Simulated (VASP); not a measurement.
# NaGeH5 (Immm) in VASP: single point with r2SCAN+rVV10

Aim: the single point of NaGeH5 with r2SCAN+rVV10.

Everything below comes from runs of VASP 6.6.1. Logs are shortened: lines on timing, memory, paths and dates and some standing lists are left out, and cuts for length are marked.

### 1 The cell of the first run

Symmetry: Immm, No. 71, orthorhombic system. Conventional cell: a = 3.389 Å, b = 6.817 Å, c = 8.092 Å, α = 90.00°, β = 90.00°, γ = 90.00°. Within 2.3 Å of Na (site symmetry mmm) lie 2 H at 1.69 Å. Within 2.0 Å of Ge (site symmetry mmm) lie 6 H at 1.52 to 1.97 Å. Within 2.6 Å of H (site symmetry m2m) lie 2 Ge at 1.97 Å and 5 H at 1.99 to 2.48 Å and 1 Na at 2.41 Å. H (site symmetry mm2) has 1 Ge at 1.52 Å within 2.0 Å. Within 2.3 Å of H (site symmetry mmm) lie 2 Na at 1.69 Å.

### 2 Single point, r2SCAN+rVV10

POSCAR

```
NaGeH5
1.0
   -1.6942545483      3.4085577878      4.0458348651
    1.6942545483     -3.4085577878      4.0458348651
    1.6942545483      3.4085577878     -4.0458348651
Na Ge H
1 1 5
Direct
    0.5000000000      0.5000000000      0.0000000000
    0.0000000000      0.0000000000      0.0000000000
    0.8538935931      0.5000000000      0.3538935931
    0.1461064069      0.5000000000      0.6461064069
    0.1873366104      0.1873366104      0.0000000000
    0.8126633896      0.8126633896      0.0000000000
    0.5000000000      0.0000000000      0.5000000000
```

INCAR.step1

```
SYSTEM = NaGeH5
  PREC = Accurate
  ENCUT = 520
  ISMEAR = -1
  SIGMA = 0.03
  LREAL = .False.
  LASPH = .True.
  NELM = 100
  NBANDS = 22
  GGA = PE
  ALGO = Normal
  EDIFF = 1E-4
  LWAVE = .True.
  LCHARG = .False.
```

INCAR.step2

```
SYSTEM = NaGeH5
  PREC = Accurate
  ENCUT = 520
  EDIFF = 1E-6
  ISMEAR = -1
  SIGMA = 0.03
  LREAL = .False.
  LASPH = .True.
  NELM = 100
  ALGO = Normal
  ISIF = 2
  LWAVE = .False.
  LCHARG = .True.
  METAGGA = R2SCAN
  LMIXTAU = .True.
  LUSE_VDW = .True.
  IVDW_NL = 2
  BPARAM = 11.95
  CPARAM = 0.0093
  LELF = .True.
  LVHAR = .True.
  NBANDS = 22
  ISTART = 1
```

KPOINTS

```
regular mesh
0
Gamma
  8 8 8
  0 0 0
```

Potentials or basis: VASP PAW PBE potentials, release 64 (Na_pv, Ge_d, H).

Command:

```bash
cat potpaw_PBE.64/Na_pv/POTCAR potpaw_PBE.64/Ge_d/POTCAR potpaw_PBE.64/H/POTCAR > POTCAR
cp INCAR.step1 INCAR
mpirun -np 1 vasp_std > vasp.out
cp INCAR.step2 INCAR
mpirun -np 1 vasp_std > vasp.out
```

OUTCAR:

```text
SYSTEM = NaGeH5
   PREC = Accurate
   ENCUT = 520
   EDIFF = 1E-6
   ISMEAR = -1
   LREAL = .False.
   LASPH = .True.
   NELM = 100
   ISIF = 2
   METAGGA = R2SCAN
   IVDW_NL = 2
   BPARAM = 11.95
   ISTART = 1

 ion  position               nearest neighbor table
   1  0.500  0.500  0.000-   7 1.69   7 1.69
   2  0.000  0.000  0.000-   5 1.52   6 1.52
   3  0.854  0.500  0.354-
   4  0.146  0.500  0.646-
   5  0.187  0.187  0.000-   2 1.52
   6  0.813  0.813  0.000-   2 1.52
   7  0.500  0.000  0.500-   1 1.69   1 1.69

  LATTYP: Found a body centered orthorhombic cell.
 ALAT       =     3.3885090966
 B/A-ratio  =     2.0118333406
 C/A-ratio  =     2.3879734419

  Lattice vectors:

 A1 = (  -1.6942545483,   3.4085577878,   4.0458348651)
 A2 = (   1.6942545483,  -3.4085577878,   4.0458348651)
 A3 = (   1.6942545483,   3.4085577878,  -4.0458348651)

Analysis of symmetry for initial positions (statically):
=====================================================================
 Subroutine PRICEL returns:
 Original cell was already a primitive cell.

 Routine SETGRP: Setting up the symmetry group for a
 body centered orthorhombic supercell.

 Subroutine GETGRP returns: Found  8 space group operations
 (whereof  8 operations were pure point group operations)
 out of a pool of  8 trial point group operations.

The static configuration has the point symmetry D_2h.

Analysis of symmetry for dynamics (positions and initial velocities):
=====================================================================
 Subroutine PRICEL returns:
 Original cell was already a primitive cell.

 Routine SETGRP: Setting up the symmetry group for a
 body centered orthorhombic supercell.

 Subroutine GETGRP returns: Found  8 space group operations
 (whereof  8 operations were pure point group operations)
 out of a pool of  8 trial point group operations.

The dynamic configuration has the point symmetry D_2h.

 Subroutine INISYM returns: Found  8 space group operations
 (whereof  8 operations are pure point group operations),
 and found     1 'primitive' translations

----------------------------------------------------------------------------------------

                                     Primitive cell

  volume of cell :      93.4582

  direct lattice vectors                    reciprocal lattice vectors
    -1.694254548  3.408557788  4.045834865     0.000000000  0.146689606  0.123583887
     1.694254548 -3.408557788  4.045834865     0.295115041  0.000000000  0.123583887
     1.694254548  3.408557788 -4.045834865     0.295115041  0.146689606  0.000000000

  length of vectors
     5.554956744  5.554956744  5.554956744     0.191809327  0.319946659  0.329561417

  position of ions in fractional coordinates (direct lattice)
     0.500000000  0.500000000  0.000000000
     0.000000000  0.000000000  0.000000000
     0.853893593  0.500000000  0.353893593
     0.146106407  0.500000000  0.646106407
     0.187336610  0.187336610  0.000000000
     0.812663390  0.812663390  0.000000000
     0.500000000  0.000000000  0.500000000

  ion indices of the primitive-cell ions
   primitive index   ion index
                 1           1
                 2           2
                 3           3
                 4           4
                 5           5
                 6           6
                 7           7

----------------------------------------------------------------------------------------

 KPOINTS: regular mesh

Automatic generation of k-mesh.
 Grid dimensions read from file:
 generate k-points for:    8    8    8

 Generating k-lattice:

  Cartesian coordinates                     Fractional coordinates (reciprocal lattice)
     0.000000000  0.018336201  0.015447986     0.125000000 -0.000000000  0.000000000
     0.036889380  0.000000000  0.015447986     0.000000000  0.125000000  0.000000000
     0.036889380  0.018336201  0.000000000     0.000000000 -0.000000000  0.125000000

  Length of vectors
     0.023976166  0.039993332  0.041195177

  Shift w.r.t. Gamma in fractional coordinates (k-lattice)
     0.000000000  0.000000000  0.000000000

 Subroutine IBZKPT returns following result:
 ===========================================

 Found     95 irreducible k-points:

 Following reciprocal coordinates:
            Coordinates               Weight
  0.000000  0.000000  0.000000      1.000000
  0.125000  0.000000  0.000000      4.000000
  0.250000  0.000000  0.000000      4.000000
  0.375000  0.000000  0.000000      4.000000
  0.500000  0.000000  0.000000      2.000000
  0.000000  0.125000 -0.000000      4.000000
[... 16 lines left out ...]
  0.125000  0.375000 -0.000000      8.000000
  0.250000  0.375000  0.000000      8.000000
 [... further k-points ...]
   k-points           NKPTS =     95   k-points in BZ     NKDIM =     95   number of bands    NBANDS=     22
   number of dos      NEDOS =    301   number of ions     NIONS =      7
   total plane-waves  NPLWV =  74088
   dimension x,y,z NGX =    42 NGY =   42 NGZ =   42
   dimension x,y,z NGXF=    84 NGYF=   84 NGZF=   84
   ions per type =               1   1   5
   NGX,Y,Z   is equivalent  to a cutoff of  12.57, 12.57, 12.57 a.u.
   NGXF,Y,Z  is equivalent  to a cutoff of  25.14, 25.14, 25.14 a.u.
 SYSTEM =  NaGeH5
   PREC   = accura    normal or accurate (medium, high low for compatibility)
   ISTART =      1    job   : 0-new  1-cont  2-samecut
   ICHARG =      0    charge: 1-file 2-atom 10-const
   ISPIN  =      1    spin polarized calculation?
   LNONCOLLINEAR =      F non collinear calculations
   LSORBIT =      F    spin-orbit coupling
   LASPH  =      T    aspherical Exc in radial PAW
   ENCUT  =  520.0 eV  38.22 Ry    6.18 a.u.  10.33 10.33 10.33*2*pi/ulx,y,z
   NELM   =    100;   NELMIN=  2; NELMDL=  0     # of ELM steps
   EDIFF  = 0.1E-05   stopping-criterion for ELM
   LREAL  =      F    real-space projection
   EDIFFG = 0.1E-04   stopping-criterion for IOM
   NSW    =      0    number of steps for IOM
   IBRION =     -1    ionic relax: 0-MD 1-quasi-New 2-CG
   NFREE  =      0    steps in history (QN), initial steepest desc. (CG)
   ISIF   =      2    stress and relaxation
   ISYM   =      2    0-nonsym 1-usesym 2-fastsym
   POTIM  = 0.5000    time-step for ionic-motion
   TEBEG  =    0.0;   TEEND  =   0.0 temperature during run
   PSTRESS=    0.0 pullay stress
   NELECT =      26.0000    total number of electrons
   NUPDOWN=      -1.0000    fix difference up-down
   EMIN   =  10.00;   EMAX   =-10.00  energy-range for DOS
   EFERMI =   0.00;   METHOD = LEGACY
   ISMEAR =    -1;   SIGMA  =   0.03  broadening in eV -4-tet -1-fermi 0-gaus
   EFERMI_NEDOS =   21; number of points for ismear=-14 and -15
   IALGO  =     38    algorithm
   IMIX   =      4    mixing-type and parameters
     AMIX     =   0.40;   BMIX     =  1.00
     AMIX_MAG =   1.60;   BMIX_MAG =  1.00
  volume/ion in A,a.u.               =      13.35        90.10
  Fermi-wavevector in a.u.,A,eV,Ry     =   1.068711  2.019570 15.539791  1.142142
  Thomas-Fermi vector in A             =   2.204367
   LORBIT       =      0    0 simple, 1 ext, 2 COOP (PROOUT), +10 PAW based schemes
   METAGGA = R2SCAN    functional components
   LHFCALC =     F    Hartree Fock is set to
   AEXX    =    0.0000 exact exchange contribution
   IVDW_NL    =     2    kernel type
   BPARAM     =11.9500
   IVDW    =     0    specifies the selected vdW correction
   LEPSILON=     F    determine dielectric tensor
   LRPA    =     F    only Hartree local field effects (RPA)
 non-spin polarized calculation
  energy-cutoff  :      520.00
  volume of cell :       93.46
 maximum number of plane-waves:      2539
 NGX is ok and might be reduce to    42

 number of electron      25.9999993 magnetization

 Free energy of the ion-electron system (eV)
  ---------------------------------------------------
  ext. energy  EPLUGINS =         0.00000000
  ---------------------------------------------------
  free energy    TOTEN  =       -30.39643710 eV

  energy without entropy =      -30.39643709  energy(sigma->0) =      -30.39643709

 E-fermi :  -0.4187     XC(G=0):  -7.8383

 val. band max:       -0.9139078670   @ k =   0.3750   0.2500   0.1250
 cond. band min:       0.0276218940   @ k =   0.0000   0.5000  -0.0000
 fundamental gap:      0.9415297610
 Fermi energy:        -0.4187352366

 k-point     1 :       0.0000    0.0000    0.0000
  band No.  band energies     occupation
      1     -26.5171      2.00000
      2     -26.5052      2.00000
      3     -26.4811      2.00000
      4     -26.3856      2.00000
      5     -26.3434      2.00000
      6     -23.5604      2.00000
[... 14 lines left out ...]
     21       9.9341      0.00000
     22      11.4509      0.00000

 k-point     2 :       0.1250    0.0000    0.0000
  band No.  band energies     occupation
      1     -26.5171      2.00000
      2     -26.5052      2.00000
      3     -26.4811      2.00000
      4     -26.3856      2.00000
      5     -26.3434      2.00000
      6     -23.5604      2.00000
[... 14 lines left out ...]
     21       9.9602      0.00000
     22      11.2172      0.00000

 k-point     3 :       0.2500    0.0000    0.0000
  band No.  band energies     occupation
      1     -26.5171      2.00000
      2     -26.5052      2.00000
      3     -26.4811      2.00000
      4     -26.3856      2.00000
      5     -26.3434      2.00000
      6     -23.5605      2.00000
[... 14 lines left out ...]
     21      10.0711      0.00000
     22      11.0298      0.00000
[... 476 lines left out ...]
 k-point    23 :       0.1250    0.3750   -0.0000
  band No.  band energies     occupation
      1     -26.5199      2.00000
      2     -26.5054      2.00000
      3     -26.4611      2.00000
      4     -26.3848      2.00000
      5     -26.3508      2.00000
      6     -23.5548      2.00000
[... 14 lines left out ...]
     21       9.4415      0.00000
     22      10.1435      0.00000

 k-point    24 :       0.2500    0.3750    0.0000
  band No.  band energies     occupation
      1     -26.5199      2.00000
      2     -26.5054      2.00000
      3     -26.4611      2.00000
      4     -26.3848      2.00000
      5     -26.3508      2.00000
      6     -23.5548      2.00000
[... 14 lines left out ...]
     21       9.1128      0.00000
     22      10.3419      0.00000

 [... further k-points ...]

------------------------ aborting loop because EDIFF is reached ----------------------------------------

  FORCE on cell =-STRESS in cart. coord.  units (eV):
  Direction    XX          YY          ZZ          XY          YZ          ZX
  --------------------------------------------------------------------------------------
  -------------------------------------------------------------------------------------
  Total        0.0820847     -0.1337912     -0.0319782      0.0000000      0.0000000      0.0000000
  in kB        1.4071985     -2.2936155     -0.5482106      0.0000000      0.0000000      0.0000000
  external PRESSURE =      -0.4782092 kB  Pullay stress =       0.0000000 kB

 VOLUME and BASIS-vectors are now :
 -----------------------------------------------------------------------------
  energy-cutoff  :      520.00
  volume of cell :       93.46
      direct lattice vectors                 reciprocal lattice vectors
    -1.694254548  3.408557788  4.045834865     0.000000000  0.146689606  0.123583887
     1.694254548 -3.408557788  4.045834865     0.295115041  0.000000000  0.123583887
     1.694254548  3.408557788 -4.045834865     0.295115041  0.146689606  0.000000000

 POSITION                                       TOTAL-FORCE (eV/Angst)
 -----------------------------------------------------------------------------------
      0.00000      0.00000      4.04583         0.000000      0.000000      0.000000
      0.00000      0.00000      0.00000         0.000000      0.000000     -0.000000
      0.00000      2.41253      4.04583        -0.000000     -0.005896      0.000000
      1.69425      0.99602      0.00000         0.000000      0.005896      0.000000
      0.00000      0.00000      1.51587         0.000000      0.000000      0.030165
      0.00000      0.00000      6.57580        -0.000000     -0.000000     -0.030165
      0.00000      3.40856      0.00000         0.000000      0.000000     -0.000000
 -----------------------------------------------------------------------------------
    total drift:                               -0.000000     -0.000000      0.000000

  FREE ENERGIE OF THE ION-ELECTRON SYSTEM (eV)
  ---------------------------------------------------
  free  energy   TOTEN  =       -30.3964370971 eV

  energy  without entropy=      -30.3964370894  energy(sigma->0) =      -30.39643709
```

Wall time 8.3 min (1 thread of Intel Xeon 6975P-C (Granite Rapids), shared host); peak memory 0.67 GiB.

Results:

```
Free energy            : -30.3964 eV
Pressure               : 0.0 GPa
Largest force          : 0.030 eV/Å
Band gap on the k mesh : 0.94 eV (least direct gap 1.04 eV)
```

Forces on the atoms (eV/Å):
```
Na   0.000  0.000  0.000
Ge   0.000  0.000  0.000
H    0.000 -0.006  0.000
H    0.000  0.006  0.000
H    0.000  0.000  0.030
H    0.000  0.000 -0.030
H    0.000  0.000  0.000
```

Caveat: the PAW data sets were made with another functional, which shifts forces and pressure a little. A k mesh can miss the band edges.
